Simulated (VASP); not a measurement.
# In2O3 (R-3c) in VASP: further runs, part 2 of 2

VASP 6.6.1. The steps go on from the part before.

## (5) Single point, LDA (12.75 Å³/atom)

This run uses another cell than the first one, of 12.75 Å³/atom.

Contents of INCAR:

```
PREC = Accurate ; ENCUT = 520
EDIFF = 1E-7 ; ISMEAR = 0
SIGMA = 0.02 ; LREAL = F
LASPH = T ; NELM = 100
ALGO = Normal ; ISIF = 2
LWAVE = F ; LCHARG = F
GGA = CA ; NBANDS = 55
```

Contents of KPOINTS:

```
Automatic mesh
0
Gamma
  6 6 6
```

Contents of POSCAR:

```
In2O3
1.0
    2.7514303666      1.5885390628      4.8610475713
   -2.7514303666      1.5885390628      4.8610475713
    0.0000000000     -3.1770781256      4.8610475712
In O
4 6
Direct
    0.3569450583      0.3569450583      0.3569450583
    0.1430549417      0.1430549417      0.1430549417
    0.6430549417      0.6430549417      0.6430549417
    0.8569450583      0.8569450583      0.8569450583
    0.5459799801      0.9540200199      0.2500000000
    0.2500000000      0.5459799801      0.9540200199
    0.9540200199      0.2500000000      0.5459799801
    0.4540200199      0.0459799801      0.7500000000
    0.7500000000      0.4540200199      0.0459799801
    0.0459799801      0.7500000000      0.4540200199
```

Launch:

```
> cat potpaw_LDA.64/In_d/POTCAR potpaw_LDA.64/O/POTCAR > POTCAR
> mpirun -np 1 vasp_std > vasp.out
```

Wall time 4.6 min (1 thread of Intel Xeon Platinum 8488C (Sapphire Rapids), shared host); peak memory 0.34 GiB.

It converged, with:

| Quantity | Value |
| --- | --- |
| Free energy | -63.6241 eV |
| Pressure | -4.3 GPa |
| Largest force | 0.006 eV/Å |
| Band gap on the k mesh | 1.13 eV (least direct gap 1.17 eV) |

Forces on the atoms (eV/Å):
```
In   0.000  0.000 -0.004
In   0.000  0.000  0.004
In   0.000  0.000  0.004
In   0.000  0.000 -0.004
O   -0.006  0.000  0.000
O    0.003 -0.006  0.000
O    0.003  0.006  0.000
O    0.006  0.000  0.000
O   -0.003  0.006  0.000
O   -0.003 -0.006  0.000
```

Levels at points of the mesh, in eV from the valence-band top:
| k point | band 40 | band 41 | band 42 | band 43 | band 44 | band 45 | band 46 | band 47 | band 48 | band 49 |
| --- | --- | --- | --- | --- | --- | --- | --- | --- | --- | --- |
| (0.00, 0.00, 0.00) | -0.39 | -0.27 | -0.27 | -0.04 | -0.04 | 1.13 | 5.31 | 6.00 | 7.06 | 8.95 |
| (0.50, 0.00, 0.00) | -0.92 | -0.76 | -0.76 | -0.06 | -0.06 | 4.79 | 4.79 | 5.66 | 5.66 | 8.20 |
| (0.50, 0.50, 0.00) | -0.86 | -0.55 | -0.35 | -0.09 | -0.04 | 5.00 | 5.34 | 6.26 | 6.32 | 7.13 |
| (0.50, 0.50, 0.50) | -1.12 | -0.19 | -0.19 | -0.19 | -0.19 | 4.24 | 4.24 | 6.93 | 6.93 | 8.05 |

Caveat: the cell stands under tension; spin-orbit coupling is left out, which moves the levels of the heavy elements.

## (6) Single point, LDA (13.12 Å³/atom)

This run uses another cell than the first one, of 13.12 Å³/atom.

Contents of INCAR:

```
SYSTEM = In2O3
ALGO = Normal
EDIFF = 1E-6
ENCUT = 520
GGA = CA
ISIF = 2
ISMEAR = 0
LASPH = .TRUE.
LCHARG = .TRUE.
LELF = .TRUE.
LREAL = .FALSE.
LVHAR = .TRUE.
LWAVE = .FALSE.
NBANDS = 55
NELM = 100
PREC = Accurate
SIGMA = 0.02
```

Contents of KPOINTS:

```
k-points
0
G
  6 6 6
  0 0 0
```

Contents of POSCAR:

```
In2O3
1.0
    2.7718374328      1.6003210880      4.9292410099
   -2.7718374328      1.6003210880      4.9292410099
    0.0000000000     -3.2006421760      4.9292410099
In O
4 6
Direct
    0.3562845337      0.3562845337      0.3562845337
    0.1437154663      0.1437154663      0.1437154663
    0.6437154663      0.6437154663      0.6437154663
    0.8562845337      0.8562845337      0.8562845337
    0.5462556080      0.9537443920      0.2500000000
    0.2500000000      0.5462556080      0.9537443920
    0.9537443920      0.2500000000      0.5462556080
    0.4537443920      0.0462556080      0.7500000000
    0.7500000000      0.4537443920      0.0462556080
    0.0462556080      0.7500000000      0.4537443920
```

Potentials or basis: VASP PAW LDA potentials, release 64 (In_d, O).

Launch:

```
> cat potpaw_LDA.64/In_d/POTCAR potpaw_LDA.64/O/POTCAR > POTCAR
> mpirun -np 1 vasp_std > vasp.out
```

Run time: 4.2 min. Hardware: 1 thread of Intel Xeon Platinum 8488C (Sapphire Rapids), shared host; peak memory 0.35 GiB.

It converged, with:

```
Free energy            : -63.4788 eV
Pressure               : -8.6 GPa
Largest force          : 0.006 eV/Å
Band gap on the k mesh : 0.94 eV (least direct gap 1.00 eV)
```

Forces in eV/Å, atoms in the order of the input:
```
In   0.000  0.000 -0.005
In   0.000  0.000  0.005
In   0.000  0.000  0.005
In   0.000  0.000 -0.005
O   -0.006  0.000  0.000
O    0.003 -0.005  0.000
O    0.003  0.005  0.000
O    0.006  0.000  0.000
O   -0.003  0.005  0.000
O   -0.003 -0.005  0.000
```

Levels at points of the mesh, in eV from the valence-band top:
```tsv
k point	band 40	band 41	band 42	band 43	band 44	band 45	band 46	band 47	band 48	band 49
(0.00, 0.00, 0.00)	-0.37	-0.25	-0.25	-0.06	-0.06	0.94	5.20	5.75	6.91	8.67
(0.50, 0.00, 0.00)	-0.87	-0.76	-0.76	-0.07	-0.07	4.59	4.59	5.45	5.45	8.07
(0.50, 0.50, 0.00)	-0.82	-0.53	-0.36	-0.10	-0.04	4.76	5.16	6.01	6.16	6.96
(0.50, 0.50, 0.50)	-1.09	-0.18	-0.18	-0.18	-0.18	4.06	4.06	6.65	6.65	7.95
```

Caveat: the cell stands under tension; spin-orbit coupling is left out, which moves the levels of the heavy elements. A k mesh can miss the band edges.

## (7) Summary

| task | cell | cutoff (eV) | smearing | gap on the mesh (eV) | pressure (GPa) | largest force (eV/Å) |
| --- | --- | --- | --- | --- | --- | --- |
| single point | a = 5.735 Å, angles 56.9°, 10 atoms, atomic positions A | 520 | gaussian 0.05 eV | 1.31 | 0.7 | - |
| relaxation of shape and atoms at fixed volume | relaxed from a = 5.420 Å, angles 58.6°, 10 atoms, atomic positions B | 600 | gaussian 0.02 eV | 1.93 | 28.9 | - |
| single point | a = 5.735 Å, angles 56.9°, 10 atoms, atomic positions A | 520 | gaussian 0.02 eV | 1.31 | 0.7 | - |
| single point | a = 5.807 Å, angles 56.6°, 10 atoms, atomic positions C | 520 | gaussian 0.02 eV | 1.13 | -4.3 | 0.01 |
| single point | a = 5.877 Å, angles 56.3°, 10 atoms, atomic positions D | 520 | gaussian 0.02 eV | 0.94 | -8.6 | 0.01 |

Alike in all rows: level LDA; potentials or basis VASP PAW LDA potentials, release 64 (In_d, O); no spin polarisation; k mesh 6 × 6 × 6.

Caveats: spin-orbit coupling is left out, which moves the levels of the heavy elements; the cell stands under tension (at least some runs).

Absolute energies hang on the potentials; compare differences alone.

## (8) How close it comes

Step 2. Measured gap of In2O3: 3.08 eV (optical; powder; “Fabrication and performance enhancement of an In2O3/BiVO4 heterojunction for N-butanol gas sensing applications”, 2024, pmc:11650617). This calculation gives 1.31 eV (-1.77 eV). So large a miss can be the level of theory's own, or it may mean another phase, state or a wrong row. Spin-orbit coupling on In is left out. The value is that of LDA on a finite k mesh, which can miss the band edges, without temperature or zero-point motion. Semilocal functionals fall short of measured gaps as a rule.

Step 4. A measured gap of In2O3 is 3.08 eV (optical; powder; “Fabrication and performance enhancement of an In2O3/BiVO4 heterojunction for N-butanol gas sensing applications”, 2024, pmc:11650617); the calculated 1.31 eV misses it by -1.77 eV. So large a miss can be the level of theory's own, or it may mean another phase, state or a wrong row. Spin-orbit coupling on In is left out. The value is that of LDA on a finite k mesh, which can miss the band edges, without temperature or zero-point motion. Semilocal functionals fall short of measured gaps as a rule.
